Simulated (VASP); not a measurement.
# Al in VASP: single point with LDA

Aim: the single point of Al with LDA.

Program: VASP 6.6.1. These are calculated values, not measurements. Logs are shortened: lines on timing, memory, paths and dates and some standing lists are left out, and cuts for length are marked.

### 1 The cell of the first run

The cell holds a slab with vacuum, 8 atoms: a = 4.148 Å, b = 4.148 Å, c = 27.964 Å, α = 90.00°, β = 90.00°, γ = 90.00°.

### 2 Single point, LDA

Contents of INCAR:

```
  PREC = Accurate
  ENCUT = 400
  EDIFF = 1E-6
  ISMEAR = 1
  SIGMA = 0.1
  LREAL = False
  LASPH = True
  NELM = 120
  ALGO = Normal
  ISIF = 2
  LWAVE = False
  LCHARG = False
  LDIPOL = True
  IDIPOL = 3
  DIPOL = 0.5 0.5 0.687
  NBANDS = 22
  GGA_COMPAT = False
  NELMDL = -8
```

Contents of KPOINTS:

```
Automatic mesh
0
Gamma
  8 8 1
```

Contents of POSCAR:

```
Al
1.0
    4.1475222560      0.0000000000      0.0000000000
    0.0000000000      4.1475222560      0.0000000000
    0.0000000000      0.0000000000     27.9643832066
Al
8
Direct
    0.5000000000      0.0000000000      0.5791676537
    0.0000000000      0.5000000000      0.5791676537
    0.0000000000      1.0000000000      0.6513363635
    0.5000000000      0.5000000000      0.6523215108
    0.5000000000      1.0000000000      0.7224891027
    0.0000000000      0.5000000000      0.7224891027
    0.0000000000      1.0000000000      0.7944410274
    0.5000000000      0.5000000000      0.7929216983
```

Potentials or basis: VASP PAW LDA potentials, release 64 (Al).

Started as:

```
cat potpaw_LDA.64/Al/POTCAR > POTCAR
mpirun -np 1 vasp_std > vasp.out
```

OUTCAR:

```text
PREC = Accurate
   ENCUT = 400
   EDIFF = 1E-6
   ISMEAR = 1
   LREAL = False
   LASPH = True
   NELM = 120
   ISIF = 2
   NELMDL = -8

 ion  position               nearest neighbor table
   1  0.500  0.000  0.579-   3 2.89   3 2.89   4 2.91   4 2.91   2 2.93   2 2.93   2 2.93   2 2.93

   2  0.000  0.500  0.579-   3 2.89   3 2.89   4 2.91   4 2.91   1 2.93   1 2.93   1 2.93   1 2.93

   3  0.000  0.000  0.651-   5 2.87   6 2.87   6 2.87   5 2.87   2 2.89   1 2.89   1 2.89   2 2.89
                             4 2.93   4 2.93   4 2.93   4 2.93
   4  0.500  0.500  0.652-   5 2.85   6 2.85   5 2.85   6 2.85   1 2.91   1 2.91   2 2.91   2 2.91
                             3 2.93   3 2.93   3 2.93   3 2.93
   5  0.500  0.000  0.722-   4 2.85   4 2.85   8 2.86   8 2.86   3 2.87   3 2.87   7 2.89   7 2.89
                             6 2.93   6 2.93   6 2.93   6 2.93
   6  0.000  0.500  0.722-   4 2.85   4 2.85   8 2.86   8 2.86   3 2.87   3 2.87   7 2.89   7 2.89
                             5 2.93   5 2.93   5 2.93   5 2.93
   7  0.000  0.000  0.794-   5 2.89   6 2.89   6 2.89   5 2.89   8 2.93   8 2.93   8 2.93   8 2.93

   8  0.500  0.500  0.793-   5 2.86   6 2.86   5 2.86   6 2.86   7 2.93   7 2.93   7 2.93   7 2.93

  LATTYP: Found a simple tetragonal cell.
 ALAT       =     4.1475222560
 C/A-ratio  =     6.7424311385

  Lattice vectors:

 A1 = (   4.1475222560,   0.0000000000,   0.0000000000)
 A2 = (   0.0000000000,   4.1475222560,   0.0000000000)
 A3 = (   0.0000000000,   0.0000000000,  27.9643832066)

Analysis of symmetry for initial positions (statically):
=====================================================================
 Subroutine PRICEL returns:
 Original cell was already a primitive cell.

 Routine SETGRP: Setting up the symmetry group for a
 simple tetragonal supercell.

 Subroutine GETGRP returns: Found  8 space group operations
 (whereof  8 operations were pure point group operations)
 out of a pool of 16 trial point group operations.

The static configuration has the point symmetry C_4v.

Analysis of symmetry for dynamics (positions and initial velocities):
=====================================================================
 Subroutine PRICEL returns:
 Original cell was already a primitive cell.

 Routine SETGRP: Setting up the symmetry group for a
 simple tetragonal supercell.

 Subroutine GETGRP returns: Found  8 space group operations
 (whereof  8 operations were pure point group operations)
 out of a pool of 16 trial point group operations.

The dynamic configuration has the point symmetry C_4v.

 Subroutine INISYM returns: Found  8 space group operations
 (whereof  8 operations are pure point group operations),
 and found     1 'primitive' translations

----------------------------------------------------------------------------------------

                                     Primitive cell

  volume of cell :     481.0417

  direct lattice vectors                    reciprocal lattice vectors
     4.147522256  0.000000000  0.000000000     0.241107808  0.000000000  0.000000000
     0.000000000  4.147522256  0.000000000     0.000000000  0.241107808  0.000000000
     0.000000000  0.000000000 27.964383207     0.000000000  0.000000000  0.035759773

  length of vectors
     4.147522256  4.147522256 27.964383207     0.241107808  0.241107808  0.035759773

  position of ions in fractional coordinates (direct lattice)
     0.500000000  0.000000000  0.579167654
     0.000000000  0.500000000  0.579167654
     0.000000000  0.000000000  0.651336364
     0.500000000  0.500000000  0.652321511
     0.500000000  0.000000000  0.722489103
     0.000000000  0.500000000  0.722489103
     0.000000000  0.000000000  0.794441027
     0.500000000  0.500000000  0.792921698

  ion indices of the primitive-cell ions
   primitive index   ion index
                 1           1
                 2           2
                 3           3
                 4           4
                 5           5
                 6           6
                 7           7
                 8           8

----------------------------------------------------------------------------------------

 KPOINTS: Automatic mesh

Automatic generation of k-mesh.
 Grid dimensions read from file:
 generate k-points for:    8    8    1

 Generating k-lattice:

  Cartesian coordinates                     Fractional coordinates (reciprocal lattice)
     0.030138476  0.000000000  0.000000000     0.125000000  0.000000000  0.000000000
     0.000000000  0.030138476  0.000000000     0.000000000  0.125000000  0.000000000
     0.000000000  0.000000000  0.035759773     0.000000000  0.000000000  1.000000000

  Length of vectors
     0.030138476  0.030138476  0.035759773

  Shift w.r.t. Gamma in fractional coordinates (k-lattice)
     0.000000000  0.000000000  0.000000000

 Subroutine IBZKPT returns following result:
 ===========================================

 Found     15 irreducible k-points:

 Following reciprocal coordinates:
            Coordinates               Weight
  0.000000  0.000000  0.000000      1.000000
  0.125000  0.000000  0.000000      4.000000
  0.250000  0.000000  0.000000      4.000000
  0.375000  0.000000  0.000000      4.000000
  0.500000  0.000000  0.000000      2.000000
  0.125000  0.125000  0.000000      4.000000
  0.250000  0.125000  0.000000      8.000000
  0.375000  0.125000  0.000000      8.000000
  0.500000  0.125000  0.000000      4.000000
  0.250000  0.250000  0.000000      4.000000
  0.375000  0.250000  0.000000      8.000000
  0.500000  0.250000  0.000000      4.000000
  0.375000  0.375000  0.000000      4.000000
  0.500000  0.375000  0.000000      4.000000
  0.500000  0.500000  0.000000      1.000000
   k-points           NKPTS =     15   k-points in BZ     NKDIM =     15   number of bands    NBANDS=     22
   number of dos      NEDOS =    301   number of ions     NIONS =      8
   total plane-waves  NPLWV = 150528
   dimension x,y,z NGX =    28 NGY =   28 NGZ =  192
   dimension x,y,z NGXF=    56 NGYF=   56 NGZF=  384
   ions per type =               8
   NGX,Y,Z   is equivalent  to a cutoff of  11.22, 11.22, 11.41 a.u.
   NGXF,Y,Z  is equivalent  to a cutoff of  22.45, 22.45, 22.83 a.u.
 SYSTEM =  unknown system
   PREC   = accura    normal or accurate (medium, high low for compatibility)
   ISTART =      0    job   : 0-new  1-cont  2-samecut
   ICHARG =      2    charge: 1-file 2-atom 10-const
   ISPIN  =      1    spin polarized calculation?
   LNONCOLLINEAR =      F non collinear calculations
   LSORBIT =      F    spin-orbit coupling
   LASPH  =      T    aspherical Exc in radial PAW
   ENCUT  =  400.0 eV  29.40 Ry    5.42 a.u.   6.76  6.76 45.60*2*pi/ulx,y,z
   NELM   =    120;   NELMIN=  2; NELMDL= -8     # of ELM steps
   EDIFF  = 0.1E-05   stopping-criterion for ELM
   LREAL  =      F    real-space projection
   EDIFFG = 0.1E-04   stopping-criterion for IOM
   NSW    =      0    number of steps for IOM
   IBRION =     -1    ionic relax: 0-MD 1-quasi-New 2-CG
   NFREE  =      0    steps in history (QN), initial steepest desc. (CG)
   ISIF   =      2    stress and relaxation
   ISYM   =      2    0-nonsym 1-usesym 2-fastsym
   POTIM  = 0.5000    time-step for ionic-motion
   TEBEG  =    0.0;   TEEND  =   0.0 temperature during run
   PSTRESS=    0.0 pullay stress
   NELECT =      24.0000    total number of electrons
   NUPDOWN=      -1.0000    fix difference up-down
   EMIN   =  10.00;   EMAX   =-10.00  energy-range for DOS
   EFERMI =   0.00;   METHOD = LEGACY
   ISMEAR =     1;   SIGMA  =   0.10  broadening in eV -4-tet -1-fermi 0-gaus
   EFERMI_NEDOS =   21; number of points for ismear=-14 and -15
   IALGO  =     38    algorithm
   IMIX   =      4    mixing-type and parameters
     AMIX     =   0.40;   BMIX     =  1.00
     AMIX_MAG =   1.60;   BMIX_MAG =  1.00
  volume/ion in A,a.u.               =      60.13       405.78
  Fermi-wavevector in a.u.,A,eV,Ry     =   0.602677  1.138894  4.941896  0.363219
  Thomas-Fermi vector in A             =   1.655374
   LORBIT       =      0    0 simple, 1 ext, 2 COOP (PROOUT), +10 PAW based schemes
   GGA     = CA    functional components
   LHFCALC =     F    Hartree Fock is set to
   AEXX    =    0.0000 exact exchange contribution
   IVDW    =     0    specifies the selected vdW correction
   LEPSILON=     F    determine dielectric tensor
   LRPA    =     F    only Hartree local field effects (RPA)
 non-spin polarized calculation
 Methfessel and Paxton  Order N= 1 SIGMA  =   0.10
  energy-cutoff  :      400.00
  volume of cell :      481.04
 maximum number of plane-waves:      8820
 NGX is ok and might be reduce to    28

 dipolmoment           0.000000      0.000000     -0.002396 electrons x Angstroem

 number of electron      24.0000000 magnetization

 dipolmoment           0.000000      0.000000      0.000919 electrons x Angstroem

 Free energy of the ion-electron system (eV)
  ---------------------------------------------------
  ext. energy  EPLUGINS =         0.00000000
  ---------------------------------------------------
  free energy    TOTEN  =       -30.81964225 eV

  energy without entropy =      -30.81476467  energy(sigma->0) =      -30.81801639

 E-fermi :  -1.0823     XC(G=0):  -3.6557

 val. band max:       -1.0847128937   @ k =   0.5000   0.2500   0.0000
 cond. band min:      -1.0396902349   @ k =   0.3750   0.2500   0.0000
 fundamental gap:      0.0450226588
 Fermi energy:        -1.0823392330

 k-point     1 :       0.0000    0.0000    0.0000
  band No.  band energies     occupation
      1     -11.4268      2.00000
      2      -9.9780      2.00000
      3      -7.8216      2.00000
      4      -4.9808      2.00000
      5      -3.6066      2.00000
      6      -3.6066      2.00000
[... 14 lines left out ...]
     21       2.5873      0.00000
     22       3.4329      0.00000

 k-point     2 :       0.1250    0.0000    0.0000
  band No.  band energies     occupation
      1     -11.2931      2.00000
      2      -9.8454      2.00000
      3      -7.6906      2.00000
      4      -5.0456      2.00000
      5      -4.8502      2.00000
      6      -3.6572      2.00000
[... 14 lines left out ...]
     21       2.6046      0.00000
     22       2.7197      0.00000

 k-point     3 :       0.2500    0.0000    0.0000
  band No.  band energies     occupation
      1     -10.8927      2.00000
      2      -9.4484      2.00000
      3      -7.2982      2.00000
      4      -6.6937      2.00000
      5      -5.2853      2.00000
      6      -4.4615      2.00000
[... 14 lines left out ...]
     21       2.1993      0.00000
     22       2.8926      0.00000

 k-point     4 :       0.3750    0.0000    0.0000
  band No.  band energies     occupation
      1     -10.2279      2.00000
      2      -8.7892      2.00000
      3      -8.1208      2.00000
      4      -6.6997      2.00000
      5      -6.6464      2.00000
      6      -4.5839      2.00000
[... 14 lines left out ...]
     21       2.2156      0.00000
     22       2.8403      0.00000

 k-point     5 :       0.5000    0.0000    0.0000
  band No.  band energies     occupation
      1      -9.3145      2.00000
      2      -9.2899      2.00000
      3      -7.8716      2.00000
      4      -7.8698      2.00000
      5      -5.7417      2.00000
      6      -5.7377      2.00000
[... 192 lines left out ...]
 k-point    13 :       0.3750    0.3750    0.0000
  band No.  band energies     occupation
      1      -9.0390      2.00000
      2      -7.6115      2.00000
      3      -6.9567      2.00000
      4      -6.9439      2.00000
      5      -5.5415      2.00000
      6      -5.5346      2.00000
[... 14 lines left out ...]
     21       3.9157      0.00000
     22       4.9765      0.00000

 k-point    14 :       0.5000    0.3750    0.0000
  band No.  band energies     occupation
      1      -8.1334      2.00000
      2      -8.1087      2.00000
      3      -6.7077      2.00000
      4      -6.7023      2.00000
      5      -6.0468      2.00000
      6      -6.0276      2.00000
[... 14 lines left out ...]
     21       4.1033      0.00000
     22       4.1366      0.00000

 k-point    15 :       0.5000    0.5000    0.0000
  band No.  band energies     occupation
      1      -7.2421      2.00000
      2      -7.2029      2.00000
      3      -7.2029      2.00000
      4      -7.1907      2.00000
      5      -5.7991      2.00000
      6      -5.7991      2.00000
[... 14 lines left out ...]
     21       4.9093      0.00000
     22       4.9254      0.00000

------------------------ aborting loop because EDIFF is reached ----------------------------------------

 vacuum level on the upper side and lower side of the slab       (xc-potential included)        -0.133        -0.142

  FORCE on cell =-STRESS in cart. coord.  units (eV):
  Direction    XX          YY          ZZ          XY          YZ          ZX
  --------------------------------------------------------------------------------------
  -------------------------------------------------------------------------------------
  Total       -8.9015788     -8.9015788     -0.5102609      0.0000000     -0.0000000      0.0000000
  in kB      -29.6479678    -29.6479678     -1.6994960      0.0000000     -0.0000000      0.0000000
  external PRESSURE =     -20.3318105 kB  Pullay stress =       0.0000000 kB

 VOLUME and BASIS-vectors are now :
 -----------------------------------------------------------------------------
  energy-cutoff  :      400.00
  volume of cell :      481.04
      direct lattice vectors                 reciprocal lattice vectors
     4.147522256  0.000000000  0.000000000     0.241107808  0.000000000  0.000000000
     0.000000000  4.147522256  0.000000000     0.000000000  0.241107808  0.000000000
     0.000000000  0.000000000 27.964383207     0.000000000  0.000000000  0.035759773

 POSITION                                       TOTAL-FORCE (eV/Angst)
 -----------------------------------------------------------------------------------
      2.07376      0.00000     16.19607        -0.000000     -0.000000      0.081127
      0.00000      2.07376     16.19607        -0.000000     -0.000000      0.081127
      0.00000      0.00000     18.21422        -0.000000      0.000000      0.011721
      2.07376      2.07376     18.24177        -0.000000     -0.000000     -0.077920
      2.07376      0.00000     20.20396         0.000000     -0.000000     -0.054118
      0.00000      2.07376     20.20396        -0.000000      0.000000     -0.054118
      0.00000      0.00000     22.21605        -0.000000     -0.000000     -0.046772
      2.07376      2.07376     22.17357        -0.000000     -0.000000      0.058955
 -----------------------------------------------------------------------------------
    total drift:                               -0.000000      0.000000      0.000092

  FREE ENERGIE OF THE ION-ELECTRON SYSTEM (eV)
  ---------------------------------------------------
  free  energy   TOTEN  =       -30.8196422536 eV

  energy  without entropy=      -30.8147646738  energy(sigma->0) =      -30.81801639

 vacuum level on the upper side and lower side of the slab         3.324         3.315
```

Wall time 3.3 min (1 thread of Intel Xeon (Emerald Rapids), shared host); peak memory 0.32 GiB.

Results:

```yaml
Free_energy: -30.8196 eV
Largest_force: 0.081 eV/Å
Band_gap_on_the_k_mesh: zero (bands 12 and 13 overlap by 1.15 eV)
```

Forces on the atoms (eV/Å):
```
Al   0.000  0.000  0.081
Al   0.000  0.000  0.081
Al   0.000  0.000  0.012
Al   0.000  0.000 -0.078
Al   0.000  0.000 -0.054
Al   0.000  0.000 -0.054
Al   0.000  0.000 -0.047
Al   0.000  0.000  0.059
```

Levels at points of the mesh, in eV from the Fermi level:
| k point | band 10 | band 11 | band 12 | band 13 | band 14 | band 15 |
| --- | --- | --- | --- | --- | --- | --- |
| (0.00, 0.00, 0.00) | -1.17 | -1.17 | 0.05 | 0.07 | 0.84 | 0.84 |
| (0.50, 0.00, 0.00) | -0.53 | 0.35 | 0.37 | 0.66 | 0.67 | 0.81 |
| (0.50, 0.50, 0.00) | -2.62 | -2.61 | -2.60 | 0.19 | 0.19 | 0.20 |

The gap in the log of VASP goes by the Fermi energy; the results here count the filled bands.